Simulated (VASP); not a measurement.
Set up this calculation in VASP 6.6.1, as the native input.

```
Task                   : single point
Functional             : PBEsol
Potentials or basis    : VASP PAW PBE potentials, release 64 (Na_pv, B, H)
Cutoff                 : 420 eV
k mesh                 : 1 × 2 × 2
Occupations            : fermi-dirac, width 0.05 eV
Spin                   : no spin polarisation
Dipole correction      : no
Further INCAR settings : ALGO = Normal; EDIFF = 1e-06; NBANDS = 42
```

The structure of Na3B4H16 (a cell with a defect) lies in POSCAR:

```
Na3B4H16
1.0
    9.7297950000      0.0000000000      0.0000000000
    0.0000000000      4.7795200000      0.0000000000
    0.0000000000      0.0000000000      6.5659040000
Na B H
3 4 16
Direct
    0.4064114403      0.5027701527      0.6492632241
    0.0658492805      0.3861057177      0.0751914740
    0.8791757689      0.3391553964      0.4699885956
    0.2438797529      0.1319379352      0.3815773121
    0.8043232154      0.3092151513      0.0005482870
    0.6481842629      0.7969210297      0.6115228002
    0.0440502601      0.8748786489      0.7803952053
    0.2468705661      0.3511440479      0.2357329623
    0.8336146856      0.2407145487      0.1759544459
    0.6625627775      1.0702329941      0.5816259269
    0.1051717945      0.6499188203      0.7334405133
    0.6232608190      0.7968164167      0.8020220826
   -0.0423647158      0.9511833824      0.6455775168
    0.1779276953     -0.1034831950      0.3760487512
    0.6873115004      0.2668887252     -0.0159612446
    0.3735124944      0.1479646492      0.3616105261
    0.8944176111      0.3886791979     -0.0937418518
    0.5200623446      0.8488927758      0.5403825581
   -0.0911118888      0.8903822978      0.8936164769
    0.2082058255      0.2856772228      0.5509066231
    0.8491545814      0.0408409213      0.9846930446
    0.7449591692      0.7317261984      0.4996113254
    0.1197455856      1.0368405196     -0.1175923376
```

These files were run (other wordings do the same):

INCAR

```
  PREC = Accurate
  ENCUT = 420
  EDIFF = 1E-6
  ISMEAR = -1
  SIGMA = 0.05
  LREAL = F
  LASPH = T
  NELM = 120
  ALGO = Normal
  ISIF = 2
  LWAVE = F
  LCHARG = F
  GGA = PS
  NBANDS = 42
  GGA_COMPAT = F
```

KPOINTS

```
regular mesh
0
Gamma
  1 2 2
```

Potentials or basis: VASP PAW PBE potentials, release 64 (Na_pv, B, H).

Launch:

```sh
$ cat potpaw_PBE.64/Na_pv/POTCAR potpaw_PBE.64/B/POTCAR potpaw_PBE.64/H/POTCAR > POTCAR
$ mpirun -np 1 vasp_std > vasp.out
```

It gave:

```json
{
  "Pressure": "-2.9 GPa",
  "Largest force": "4.013 eV/Å",
  "Band gap on the k mesh": "zero (an odd number of electrons rules out a gap without spin polarisation)"
}
```

Caveat: the k points lie up to 0.66 Å⁻¹ apart, too coarse for converged energies and pressures of a metal; the atoms stand as in a frame of molecular dynamics; the PAW data sets were made with another functional, which shifts forces and pressure a little; an odd number of electrons without spin polarisation forces a metal; a magnetic or distorted state may lie lower.

Wall time 60 s on 1 thread of AMD EPYC (Zen 3), on a shared host, peak memory 0.29 GiB.
